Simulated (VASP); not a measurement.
# PtS2 in VASP: single point with LDA

Aim: the single point of PtS2 with LDA.

All numbers are computed with VASP 6.6.1; they aren't measurements. Logs are shortened: lines on timing, memory, paths and dates and some standing lists are left out, and cuts for length are marked.

## 1. The cell of the first run

The cell holds a slab with vacuum, 3 atoms: a = 3.513 Å, b = 3.513 Å, c = 21.860 Å, α = 90.00°, β = 90.00°, γ = 120.00°.

## 2. Single point, LDA

Input file INCAR:

```
PREC = Accurate ; ENCUT = 400
EDIFF = 1E-6 ; ISMEAR = 0
SIGMA = 0.04 ; LREAL = False
LASPH = True ; NELM = 120
ALGO = Normal ; ISIF = 2
LWAVE = False ; LCHARG = False
LDIPOL = True ; IDIPOL = 3
DIPOL = 0.5 0.5 0.401 ; GGA = CA
NBANDS = 18 ; GGA_COMPAT = False
NELMDL = -8
```

Input file KPOINTS:

```
Automatic mesh
0
Gamma
  12 12 1
```

Input file POSCAR:

```
PtS2
1.0
    3.5130044337      0.0000000000      0.0000000000
   -1.7565022168      3.0423510832      0.0000000000
    0.0000000000      0.0000000000     21.8600000000
S Pt
2 1
Direct
    0.3333333333      0.6666666667      0.3456096862
    0.6666666667      0.3333333333      0.4568925521
    0.0000000000      0.0000000000      0.4013095922
```

Potentials or basis: VASP PAW LDA potentials, release 64 (S, Pt).

Run with:

```console
$ cat potpaw_LDA.64/S/POTCAR potpaw_LDA.64/Pt/POTCAR > POTCAR
$ mpirun -np 1 vasp_std > vasp.out
```

OUTCAR:

```text
PREC = Accurate
   ENCUT = 400
   EDIFF = 1E-6
   ISMEAR = 0
   LREAL = False
   LASPH = True
   NELM = 120
   ISIF = 2
   GGA = CA
   NELMDL = -8

 ion  position               nearest neighbor table
   1  0.333  0.667  0.346-   3 2.37   3 2.37   3 2.37
   2  0.667  0.333  0.457-   3 2.36   3 2.36   3 2.36
   3  0.000  0.000  0.401-   2 2.36   2 2.36   2 2.36   1 2.37   1 2.37   1 2.37

  LATTYP: Found a hexagonal cell.
 ALAT       =     3.5130044337
 C/A-ratio  =     6.2225939114

  Lattice vectors:

 A1 = (   3.5130044337,   0.0000000000,   0.0000000000)
 A2 = (  -1.7565022168,   3.0423510832,   0.0000000000)
 A3 = (   0.0000000000,   0.0000000000,  21.8600000000)

Analysis of symmetry for initial positions (statically):
=====================================================================
 Subroutine PRICEL returns:
 Original cell was already a primitive cell.

 Routine SETGRP: Setting up the symmetry group for a
 hexagonal supercell.

 Subroutine GETGRP returns: Found  6 space group operations
 (whereof  6 operations were pure point group operations)
 out of a pool of 24 trial point group operations.

The static configuration has the point symmetry C_3v.

Analysis of symmetry for dynamics (positions and initial velocities):
=====================================================================
 Subroutine PRICEL returns:
 Original cell was already a primitive cell.

 Routine SETGRP: Setting up the symmetry group for a
 hexagonal supercell.

 Subroutine GETGRP returns: Found  6 space group operations
 (whereof  6 operations were pure point group operations)
 out of a pool of 24 trial point group operations.

The dynamic configuration has the point symmetry C_3v.

 Subroutine INISYM returns: Found  6 space group operations
 (whereof  6 operations are pure point group operations),
 and found     1 'primitive' translations

----------------------------------------------------------------------------------------

                                     Primitive cell

  volume of cell :     233.6352

  direct lattice vectors                    reciprocal lattice vectors
     3.513004434  0.000000000  0.000000000     0.284656629  0.164346581  0.000000000
    -1.756502217  3.042351083  0.000000000     0.000000000  0.328693163  0.000000000
     0.000000000  0.000000000 21.860000000     0.000000000  0.000000000  0.045745654

[... 84 lines left out ...]
   NFREE  =      0    steps in history (QN), initial steepest desc. (CG)
   ISIF   =      2    stress and relaxation
   ISYM   =      2    0-nonsym 1-usesym 2-fastsym
   POTIM  = 0.5000    time-step for ionic-motion
   TEBEG  =    0.0;   TEEND  =   0.0 temperature during run
   PSTRESS=    0.0 pullay stress
   NELECT =      22.0000    total number of electrons
   NUPDOWN=      -1.0000    fix difference up-down
   EMIN   =  10.00;   EMAX   =-10.00  energy-range for DOS
   EFERMI =   0.00;   METHOD = LEGACY
   ISMEAR =     0;   SIGMA  =   0.04  broadening in eV -4-tet -1-fermi 0-gaus
   EFERMI_NEDOS =   21; number of points for ismear=-14 and -15
   IALGO  =     38    algorithm
   IMIX   =      4    mixing-type and parameters
     AMIX     =   0.40;   BMIX     =  1.00
     AMIX_MAG =   1.60;   BMIX_MAG =  1.00
  volume/ion in A,a.u.               =      77.88       525.55
  Fermi-wavevector in a.u.,A,eV,Ry     =   0.744794  1.407457  7.547404  0.554719
  Thomas-Fermi vector in A             =   1.840230
   LORBIT       =      0    0 simple, 1 ext, 2 COOP (PROOUT), +10 PAW based schemes
   GGA     = CA    functional components
   LHFCALC =     F    Hartree Fock is set to
   AEXX    =    0.0000 exact exchange contribution
   IVDW    =     0    specifies the selected vdW correction
   LEPSILON=     F    determine dielectric tensor
   LRPA    =     F    only Hartree local field effects (RPA)
 non-spin polarized calculation
 Gauss-broadening in eV      SIGMA  =   0.04
  energy-cutoff  :      400.00
  volume of cell :      233.64
 maximum number of plane-waves:      4276
 NGX is ok and might be reduce to    24
   NGX = 11   NGY = 11   NGZ = 71

 dipolmoment           0.000000      0.000000      0.000157 electrons x Angstroem

 number of electron      21.9999996 magnetization

 dipolmoment           0.000000      0.000000     -0.000092 electrons x Angstroem

 Free energy of the ion-electron system (eV)
  ---------------------------------------------------
  ext. energy  EPLUGINS =         0.00000000
  ---------------------------------------------------
  free energy    TOTEN  =       -17.98901846 eV

  energy without entropy =      -17.98901846  energy(sigma->0) =      -17.98901846

 E-fermi :  -3.4170     XC(G=0):  -3.1057

 val. band max:       -3.6262866920   @ k =   0.1667   0.1667   0.0000
 cond. band min:      -1.8525215419   @ k =   0.2500  -0.0000   0.0000
 fundamental gap:      1.7737651501
 Fermi energy:        -3.4169621166

 k-point     1 :       0.0000    0.0000    0.0000
  band No.  band energies     occupation
      1     -17.9164      2.00000
      2     -15.4732      2.00000
      3      -9.5189      2.00000
      4      -9.5189      2.00000
      5      -9.1043      2.00000
      6      -6.7114      2.00000
[... 376 lines left out ...]
      5      -9.1008      2.00000
      6      -7.2335      2.00000
[... 10 lines left out ...]
     17       5.6871      0.00000
     18       5.8390      0.00000

------------------------ aborting loop because EDIFF is reached ----------------------------------------

 vacuum level on the upper side and lower side of the slab       (xc-potential included)        -0.353        -0.353

  FORCE on cell =-STRESS in cart. coord.  units (eV):
  Direction    XX          YY          ZZ          XY          YZ          ZX
  --------------------------------------------------------------------------------------
  -------------------------------------------------------------------------------------
  Total       -0.2091515     -0.2091515     -0.2484736     -0.0000000      0.0000000     -0.0000000
  in kB       -1.4342782     -1.4342782     -1.7039338     -0.0000000      0.0000000     -0.0000000
  external PRESSURE =      -1.5241634 kB  Pullay stress =       0.0000000 kB

 VOLUME and BASIS-vectors are now :
 -----------------------------------------------------------------------------
  energy-cutoff  :      400.00
  volume of cell :      233.64
      direct lattice vectors                 reciprocal lattice vectors
     3.513004434  0.000000000  0.000000000     0.284656629  0.164346581  0.000000000
    -1.756502217  3.042351083  0.000000000     0.000000000  0.328693163  0.000000000
     0.000000000  0.000000000 21.860000000     0.000000000  0.000000000  0.045745654

 POSITION                                       TOTAL-FORCE (eV/Angst)
 -----------------------------------------------------------------------------------
     -0.00000      2.02823      7.55503        -0.000000      0.000000      0.063374
      1.75650      1.01412      9.98767        -0.000000     -0.000000     -0.038731
      0.00000      0.00000      8.77263         0.000000     -0.000000     -0.024643
 -----------------------------------------------------------------------------------
    total drift:                                0.000000     -0.000000      0.000114

  FREE ENERGIE OF THE ION-ELECTRON SYSTEM (eV)
  ---------------------------------------------------
  free  energy   TOTEN  =       -17.9890184559 eV

  energy  without entropy=      -17.9890184559  energy(sigma->0) =      -17.98901846

 vacuum level on the upper side and lower side of the slab         2.568         2.567
```

It took 58 s on 1 thread of Intel Xeon Platinum 8488C (Sapphire Rapids), shared host; peak memory 0.24 GiB.

What came out:

```yaml
Free_energy: -17.9890 eV
Largest_force: 0.063 eV/Å
Band_gap_on_the_k_mesh: 1.77 eV (least direct gap 1.94 eV)
```

Forces in eV/Å, atoms in the order of the input:
```
S    0.000  0.000  0.063
S    0.000  0.000 -0.039
Pt   0.000  0.000 -0.025
```

Levels at points of the mesh, in eV from the valence-band top:
| k point | band 9 | band 10 | band 11 | band 12 | band 13 | band 14 |
| --- | --- | --- | --- | --- | --- | --- |
| (0.00, 0.00, 0.00) | -0.78 | -0.26 | -0.26 | 3.37 | 3.37 | 5.51 |
| (0.50, 0.00, 0.00) | -2.10 | -1.76 | -1.48 | 2.96 | 3.12 | 5.50 |

Caveat: spin-orbit coupling is left out, which moves the levels of the heavy elements.
